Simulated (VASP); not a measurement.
# RaSi (Pm-3m) in VASP: further runs

The runs below take RaSi through single point, with PBE.

All numbers are computed with VASP 6.6.1; they aren't measurements. Logs are shortened: lines on timing, memory, paths and dates and some standing lists are left out, and cuts for length are marked.

## Step 1: The cell of the first run

It takes space group Pm-3m (No. 221, cubic). The conventional cell has a = 4.150 Å, b = 4.150 Å, c = 4.150 Å, α = 90.00°, β = 90.00°, γ = 90.00°. Within 4.7 Å of Ra (site symmetry m-3m) lie 8 Si at 3.59 Å and 6 Ra at 4.15 Å. Within 4.7 Å of Si (site symmetry m-3m) lie 8 Ra at 3.59 Å and 6 Si at 4.15 Å.

## Step 2: Single point, PBE (35.73 Å³/atom)

INCAR

```
PREC = Accurate ; ENCUT = 500
EDIFF = 1E-6 ; ISMEAR = 0
SIGMA = 0.05 ; LREAL = F
LASPH = T ; NELM = 120
ALGO = Normal ; ISIF = 2
LWAVE = F ; LCHARG = T
GGA = PE ; LELF = T
LVHAR = T ; NBANDS = 14
GGA_COMPAT = F
```

KPOINTS

```
regular mesh
0
Gamma
  8 8 8
```

POSCAR

```
RaSi
1.0
    4.1497993539      0.0000000000      0.0000000000
    0.0000000000      4.1497993539      0.0000000000
    0.0000000000      0.0000000000      4.1497993539
Ra Si
1 1
Direct
    0.0000000000      0.0000000000      0.0000000000
    0.5000000000      0.5000000000      0.5000000000
```

Potentials or basis: VASP PAW PBE potentials, release 64 (Ra_sv, Si).

The run is started by

```console
cat potpaw_PBE.64/Ra_sv/POTCAR potpaw_PBE.64/Si/POTCAR > POTCAR
mpirun -np 1 vasp_std > vasp.out
```

OUTCAR:

```text
PREC = Accurate
   ENCUT = 500
   EDIFF = 1E-6
   ISMEAR = 0
   LREAL = F
   LASPH = T
   NELM = 120
   ISIF = 2
   GGA = PE

 ion  position               nearest neighbor table
   1  0.000  0.000  0.000-
   2  0.500  0.500  0.500-

  LATTYP: Found a simple cubic cell.
 ALAT       =     4.1497993539

  Lattice vectors:

 A1 = (   4.1497993539,   0.0000000000,   0.0000000000)
 A2 = (   0.0000000000,   4.1497993539,   0.0000000000)
 A3 = (   0.0000000000,   0.0000000000,   4.1497993539)

Analysis of symmetry for initial positions (statically):
=====================================================================
 Subroutine PRICEL returns:
 Original cell was already a primitive cell.

 Routine SETGRP: Setting up the symmetry group for a
 simple cubic supercell.

 Subroutine GETGRP returns: Found 48 space group operations
 (whereof 48 operations were pure point group operations)
 out of a pool of 48 trial point group operations.

The static configuration has the point symmetry O_h .

Analysis of symmetry for dynamics (positions and initial velocities):
=====================================================================
 Subroutine PRICEL returns:
 Original cell was already a primitive cell.

 Routine SETGRP: Setting up the symmetry group for a
 simple cubic supercell.

 Subroutine GETGRP returns: Found 48 space group operations
 (whereof 48 operations were pure point group operations)
 out of a pool of 48 trial point group operations.

The dynamic configuration has the point symmetry O_h .

 Subroutine INISYM returns: Found 48 space group operations
 (whereof 48 operations are pure point group operations),
 and found     1 'primitive' translations

----------------------------------------------------------------------------------------

                                     Primitive cell

  volume of cell :      71.4630

  direct lattice vectors                    reciprocal lattice vectors
     4.149799354  0.000000000  0.000000000     0.240975506  0.000000000  0.000000000
     0.000000000  4.149799354  0.000000000     0.000000000  0.240975506  0.000000000
     0.000000000  0.000000000  4.149799354     0.000000000  0.000000000  0.240975506

  length of vectors
     4.149799354  4.149799354  4.149799354     0.240975506  0.240975506  0.240975506

  position of ions in fractional coordinates (direct lattice)
     0.000000000  0.000000000  0.000000000
     0.500000000  0.500000000  0.500000000

  ion indices of the primitive-cell ions
   primitive index   ion index
                 1           1
                 2           2

----------------------------------------------------------------------------------------

 KPOINTS: regular mesh

Automatic generation of k-mesh.
 Grid dimensions read from file:
 generate k-points for:    8    8    8

 Generating k-lattice:

  Cartesian coordinates                     Fractional coordinates (reciprocal lattice)
     0.030121938  0.000000000  0.000000000     0.125000000  0.000000000  0.000000000
     0.000000000  0.030121938  0.000000000     0.000000000  0.125000000  0.000000000
     0.000000000  0.000000000  0.030121938     0.000000000  0.000000000  0.125000000

  Length of vectors
     0.030121938  0.030121938  0.030121938

  Shift w.r.t. Gamma in fractional coordinates (k-lattice)
     0.000000000  0.000000000  0.000000000

 Subroutine IBZKPT returns following result:
 ===========================================

 Found     35 irreducible k-points:

 Following reciprocal coordinates:
            Coordinates               Weight
  0.000000  0.000000  0.000000      1.000000
  0.125000  0.000000  0.000000      6.000000
  0.250000  0.000000  0.000000      6.000000
  0.375000  0.000000  0.000000      6.000000
  0.500000  0.000000  0.000000      3.000000
  0.125000  0.125000  0.000000     12.000000
[... 16 lines left out ...]
  0.375000  0.375000  0.125000     24.000000
  0.500000  0.375000  0.125000     24.000000
 [... further k-points ...]
   k-points           NKPTS =     35   k-points in BZ     NKDIM =     35   number of bands    NBANDS=     14
   number of dos      NEDOS =    301   number of ions     NIONS =      2
   total plane-waves  NPLWV =  27000
   dimension x,y,z NGX =    30 NGY =   30 NGZ =   30
   dimension x,y,z NGXF=    60 NGYF=   60 NGZF=   60
   ions per type =               1   1
   NGX,Y,Z   is equivalent  to a cutoff of  12.02, 12.02, 12.02 a.u.
   NGXF,Y,Z  is equivalent  to a cutoff of  24.04, 24.04, 24.04 a.u.
 SYSTEM =  unknown system
   PREC   = accura    normal or accurate (medium, high low for compatibility)
   ISTART =      0    job   : 0-new  1-cont  2-samecut
   ICHARG =      2    charge: 1-file 2-atom 10-const
   ISPIN  =      1    spin polarized calculation?
   LNONCOLLINEAR =      F non collinear calculations
   LSORBIT =      F    spin-orbit coupling
   LASPH  =      T    aspherical Exc in radial PAW
   ENCUT  =  500.0 eV  36.75 Ry    6.06 a.u.   7.57  7.57  7.57*2*pi/ulx,y,z
   NELM   =    120;   NELMIN=  2; NELMDL= -5     # of ELM steps
   EDIFF  = 0.1E-05   stopping-criterion for ELM
   LREAL  =      F    real-space projection
   EDIFFG = 0.1E-04   stopping-criterion for IOM
   NSW    =      0    number of steps for IOM
   IBRION =     -1    ionic relax: 0-MD 1-quasi-New 2-CG
   NFREE  =      0    steps in history (QN), initial steepest desc. (CG)
   ISIF   =      2    stress and relaxation
   ISYM   =      2    0-nonsym 1-usesym 2-fastsym
   POTIM  = 0.5000    time-step for ionic-motion
   TEBEG  =    0.0;   TEEND  =   0.0 temperature during run
   PSTRESS=    0.0 pullay stress
   NELECT =      14.0000    total number of electrons
   NUPDOWN=      -1.0000    fix difference up-down
   EMIN   =  10.00;   EMAX   =-10.00  energy-range for DOS
   EFERMI =   0.00;   METHOD = LEGACY
   ISMEAR =     0;   SIGMA  =   0.05  broadening in eV -4-tet -1-fermi 0-gaus
   EFERMI_NEDOS =   21; number of points for ismear=-14 and -15
   IALGO  =     38    algorithm
   IMIX   =      4    mixing-type and parameters
     AMIX     =   0.40;   BMIX     =  1.00
     AMIX_MAG =   1.60;   BMIX_MAG =  1.00
  volume/ion in A,a.u.               =      35.73       241.13
  Fermi-wavevector in a.u.,A,eV,Ry     =   0.950803  1.796757 12.300018  0.904026
  Thomas-Fermi vector in A             =   2.079214
   LORBIT       =      0    0 simple, 1 ext, 2 COOP (PROOUT), +10 PAW based schemes
   GGA     = PE    functional components
   LHFCALC =     F    Hartree Fock is set to
   AEXX    =    0.0000 exact exchange contribution
   IVDW    =     0    specifies the selected vdW correction
   LEPSILON=     F    determine dielectric tensor
   LRPA    =     F    only Hartree local field effects (RPA)
 non-spin polarized calculation
 Gauss-broadening in eV      SIGMA  =   0.05
  energy-cutoff  :      500.00
  volume of cell :       71.46
 maximum number of plane-waves:      1856
   NGX = 15   NGY = 15   NGZ = 15

 number of electron      13.9999995 magnetization

 Free energy of the ion-electron system (eV)
  ---------------------------------------------------
  ext. energy  EPLUGINS =         0.00000000
  ---------------------------------------------------
  free energy    TOTEN  =        -6.48346297 eV

  energy without entropy =       -6.48170361  energy(sigma->0) =       -6.48258329

 E-fermi :   4.1679     XC(G=0):  -8.9828

 val. band max:        4.1586265913   @ k =   0.2500   0.1250   0.1250
 cond. band min:       4.2281082501   @ k =   0.5000   0.1250   0.0000
 fundamental gap:      0.0694816587
 Fermi energy:         4.1679479610

 k-point     1 :       0.0000    0.0000    0.0000
  band No.  band energies     occupation
      1     -25.6108      2.00000
      2      -7.1228      2.00000
      3      -7.1228      2.00000
      4      -7.1228      2.00000
      5      -3.3624      2.00000
      6       4.9181      0.00000
      7       4.9181      0.00000
      8       5.2918      0.00000
      9       5.2918      0.00000
     10       5.2918      0.00000
     11       7.5609      0.00000
     12       9.9232      0.00000
     13       9.9232      0.00000
     14       9.9232      0.00000

 k-point     2 :       0.1250    0.0000    0.0000
  band No.  band energies     occupation
      1     -25.6057      2.00000
      2      -7.2968      2.00000
      3      -7.1083      2.00000
      4      -7.1083      2.00000
      5      -3.1534      2.00000
      6       4.0939      1.96366
      7       5.0244      0.00000
      8       5.1687      0.00000
      9       5.1687      0.00000
     10       5.7693      0.00000
     11       8.3268      0.00000
     12       9.8286      0.00000
     13       9.8286      0.00000
     14      10.0083      0.00000

 k-point     3 :       0.2500    0.0000    0.0000
  band No.  band energies     occupation
      1     -25.5933      2.00000
      2      -7.6639      2.00000
      3      -7.0729      2.00000
      4      -7.0729      2.00000
      5      -2.6564      2.00000
      6       2.8392      2.00000
      7       4.8785      0.00000
      8       4.8785      0.00000
      9       5.3297      0.00000
     10       6.9328      0.00000
     11       9.5391      0.00000
     12       9.5414      0.00000
     13       9.8650      0.00000
     14       9.8650      0.00000
[... 324 lines left out ...]
 k-point    23 :       0.3750    0.3750    0.1250
  band No.  band energies     occupation
      1     -25.5470      2.00000
      2      -7.7683      2.00000
      3      -7.7151      2.00000
      4      -7.0856      2.00000
      5      -2.1833      2.00000
      6       2.8504      2.00000
      7       3.4086      2.00000
      8       4.5746      0.00000
      9       6.2229      0.00000
     10       7.9740      0.00000
     11       8.0278      0.00000
     12       9.0008      0.00000
     13      10.1103      0.00000
     14      10.6203      0.00000

 k-point    24 :       0.5000    0.3750    0.1250
  band No.  band energies     occupation
      1     -25.5420      2.00000
      2      -7.8487      2.00000
      3      -7.7042      2.00000
      4      -7.0704      2.00000
      5      -2.2158      2.00000
      6       2.9911      2.00000
      7       3.2823      2.00000
      8       4.7366      0.00000
      9       5.8488      0.00000
     10       7.8430      0.00000
     11       7.9980      0.00000
     12       9.1717      0.00000
     13      10.2514      0.00000
     14      11.2457      0.00000

 [... further k-points ...]

------------------------ aborting loop because EDIFF is reached ----------------------------------------

  FORCE on cell =-STRESS in cart. coord.  units (eV):
  Direction    XX          YY          ZZ          XY          YZ          ZX
  --------------------------------------------------------------------------------------
  -------------------------------------------------------------------------------------
  Total       -0.2459920     -0.2459920     -0.2459920      0.0000000      0.0000000     -0.0000000
  in kB       -5.5150595     -5.5150595     -5.5150595      0.0000000      0.0000000     -0.0000000
  external PRESSURE =      -5.5150595 kB  Pullay stress =       0.0000000 kB

 VOLUME and BASIS-vectors are now :
 -----------------------------------------------------------------------------
  energy-cutoff  :      500.00
  volume of cell :       71.46
      direct lattice vectors                 reciprocal lattice vectors
     4.149799354  0.000000000  0.000000000     0.240975506  0.000000000  0.000000000
     0.000000000  4.149799354  0.000000000     0.000000000  0.240975506  0.000000000
     0.000000000  0.000000000  4.149799354     0.000000000  0.000000000  0.240975506

 POSITION                                       TOTAL-FORCE (eV/Angst)
 -----------------------------------------------------------------------------------
      0.00000      0.00000      0.00000         0.000000      0.000000      0.000000
      2.07490      2.07490      2.07490         0.000000      0.000000      0.000000
 -----------------------------------------------------------------------------------
    total drift:                               -0.000000     -0.000000     -0.000000

  FREE ENERGIE OF THE ION-ELECTRON SYSTEM (eV)
  ---------------------------------------------------
  free  energy   TOTEN  =        -6.4834629703 eV

  energy  without entropy=       -6.4817036139  energy(sigma->0) =       -6.48258329
```

Run time: 48 s. Hardware: 1 thread of Intel Xeon 8259CL, shared host; peak memory 0.2 GiB.

Results:

- Free energy: -6.4835 eV
- Pressure: -0.6 GPa
- Band gap on the k mesh: zero (bands 7 and 8 overlap by 3.01 eV)

Caveat: spin-orbit coupling is left out, which moves the levels of the heavy elements.

## Step 3: Single point, PBE (36.43 Å³/atom)

This run uses another cell than the first one, of 36.43 Å³/atom.

INCAR

```
  PREC = Accurate
  ENCUT = 500
  EDIFF = 1E-6
  ISMEAR = 0
  SIGMA = 0.05
  LREAL = False
  LASPH = True
  NELM = 120
  ALGO = Normal
  ISIF = 2
  LWAVE = False
  LCHARG = False
  GGA = PE
  NBANDS = 14
  GGA_COMPAT = False
```

KPOINTS

```
Automatic mesh
0
Gamma
  8 8 8
```

POSCAR

```
RaSi
1.0
    4.1767468580      0.0000000000      0.0000000000
    0.0000000000      4.1767468580      0.0000000000
    0.0000000000      0.0000000000      4.1767468580
Ra Si
1 1
Direct
    0.0000000000      0.0000000000      0.0000000000
    0.5000000000      0.5000000000      0.5000000000
```

Potentials or basis: VASP PAW PBE potentials, release 64 (Ra_sv, Si).

The run is started by

```console
cat potpaw_PBE.64/Ra_sv/POTCAR potpaw_PBE.64/Si/POTCAR > POTCAR
mpirun -np 1 vasp_std > vasp.out
```

Run time: 43 s. Hardware: 1 thread of Intel Xeon 8259CL, shared host; peak memory 0.2 GiB.

Results (log left out):

```yaml
Free_energy: -6.4766 eV
Pressure: -1.0 GPa
Band_gap_on_the_k_mesh: zero (bands 7 and 8 overlap by 2.98 eV)
```

Levels at points of the mesh, in eV from the Fermi level:
```tsv
k point	band 4	band 5	band 6	band 7	band 8	band 9	band 10	band 11
(0.00, 0.00, 0.00)	-11.34	-7.49	0.78	0.78	1.09	1.09	1.09	3.24
(0.50, 0.00, 0.00)	-11.24	-6.03	-2.78	0.32	0.32	1.87	3.85	5.81
(0.50, 0.50, 0.00)	-11.16	-6.51	-0.60	-0.60	0.88	1.31	3.40	3.42
(0.50, 0.50, 0.50)	-11.86	-5.78	-2.10	-2.10	-2.10	5.53	5.53	5.53
```

Caveat: spin-orbit coupling is left out, which moves the levels of the heavy elements.

## Step 4: Single point, PBE (37.48 Å³/atom)

This run uses another cell than the first one, of 37.48 Å³/atom.

INCAR

```
PREC     = Accurate       # precision mode
ENCUT    = 500            # plane-wave cutoff, eV
EDIFF    = 1E-6           # SCF threshold, eV
ISMEAR   = 0              # smearing method
SIGMA    = 0.05           # smearing width, eV
LREAL    = False          # projectors in reciprocal space
LASPH    = True           # aspherical terms in the spheres
NELM     = 120            # most SCF steps
ALGO     = Normal         # electronic algorithm
ISIF     = 2              # what is computed and relaxed
LWAVE    = False          # write WAVECAR
LCHARG   = True           # write CHGCAR
GGA      = PE             # functional
LELF     = True           # ELF
LVHAR    = True         
NBANDS   = 14             # bands
GGA_COMPAT= False
```

KPOINTS

```
regular mesh
0
Gamma
  8 8 8
```

POSCAR

```
RaSi
1.0
    4.2165277937      0.0000000000      0.0000000000
    0.0000000000      4.2165277937      0.0000000000
    0.0000000000      0.0000000000      4.2165277937
Ra Si
1 1
Direct
    0.0000000000      0.0000000000      0.0000000000
    0.5000000000      0.5000000000      0.5000000000
```

The run is started by

```console
cat potpaw_PBE.64/Ra_sv/POTCAR potpaw_PBE.64/Si/POTCAR > POTCAR
mpirun -np 1 vasp_std > vasp.out
```

It took 34 s on 1 thread of Intel Xeon 8259CL, shared host; peak memory 0.21 GiB.

The run converged. Its results:

| Item | Value |
| --- | --- |
| Free energy | -6.4586 eV |
| Pressure | -1.7 GPa |
| Band gap on the k mesh | zero (bands 7 and 8 overlap by 2.94 eV) |

Levels at points of the mesh, in eV from the Fermi level:
```csv
k point,band 5,band 6,band 7,band 8,band 9,band 10
"(0.00, 0.00, 0.00)",-7.43,0.81,0.81,1.04,1.04,1.04
"(0.50, 0.00, 0.00)",-6.07,-2.73,0.32,0.32,1.87,3.87
"(0.50, 0.50, 0.00)",-6.48,-0.63,-0.63,0.87,1.28,3.31
"(0.50, 0.50, 0.50)",-5.79,-2.03,-2.03,-2.03,5.37,5.37
```

Caveat: spin-orbit coupling is left out, which moves the levels of the heavy elements.

## Step 5: Single point, PBE (38.53 Å³/atom)

This run uses another cell than the first one, of 38.53 Å³/atom.

INCAR

```
SYSTEM = RaSi
PREC = Accurate ; ENCUT = 500
EDIFF = 1E-6 ; ISMEAR = 0
SIGMA = 0.05 ; LREAL = .FALSE.
LASPH = .TRUE. ; NELM = 120
ALGO = Normal ; ISIF = 2
LWAVE = .FALSE. ; LCHARG = .FALSE.
GGA = PE ; NBANDS = 14
GGA_COMPAT = .FALSE.
```

KPOINTS

```
Automatic mesh
0
G
  8 8 8
  0 0 0
```

POSCAR

```
RaSi
1.0
    4.2555719392      0.0000000000      0.0000000000
    0.0000000000      4.2555719392      0.0000000000
    0.0000000000      0.0000000000      4.2555719392
Ra Si
1 1
Direct
    0.0000000000      0.0000000000      0.0000000000
    0.5000000000      0.5000000000      0.5000000000
```

The run is started by

```console
cat potpaw_PBE.64/Ra_sv/POTCAR potpaw_PBE.64/Si/POTCAR > POTCAR
mpirun -np 1 vasp_std > vasp.out
```

Wall time 38 s (1 thread of Intel Xeon 8259CL, shared host); peak memory 0.21 GiB.

Results (log left out):

| Quantity | Value |
| --- | --- |
| Free energy | -6.4326 eV |
| Pressure | -2.2 GPa |
| Band gap on the k mesh | zero (bands 7 and 8 overlap by 2.85 eV) |

Levels at points of the mesh, in eV from the Fermi level:
```tsv
k point	band 5	band 6	band 7	band 8	band 9	band 10
(0.00, 0.00, 0.00)	-7.37	0.84	0.84	0.99	0.99	0.99
(0.50, 0.00, 0.00)	-6.10	-2.68	0.31	0.31	1.86	3.89
(0.50, 0.50, 0.00)	-6.46	-0.65	-0.65	0.85	1.24	3.22
(0.50, 0.50, 0.50)	-5.81	-1.96	-1.96	-1.96	5.22	5.22
```

Caveat: spin-orbit coupling is left out, which moves the levels of the heavy elements.

## Step 6: The runs side by side

```csv
cell,gap on the mesh (eV),pressure (GPa)
"a = 4.150 Å, 2 atoms",none,-0.6
"a = 4.177 Å, 2 atoms",none,-1.0
"a = 4.217 Å, 2 atoms",none,-1.7
"a = 4.256 Å, 2 atoms",none,-2.2
```

Alike in all rows: task single point; level PBE; potentials or basis VASP PAW PBE potentials, release 64 (Ra_sv, Si); no spin polarisation; k mesh 8 × 8 × 8; cutoff (eV) 500; smearing gaussian 0.05 eV.

Caveats: spin-orbit coupling is left out, which moves the levels of the heavy elements.

Absolute energies hang on the potentials; compare differences alone.

The gap in the log of VASP goes by the Fermi energy; the results here count the filled bands.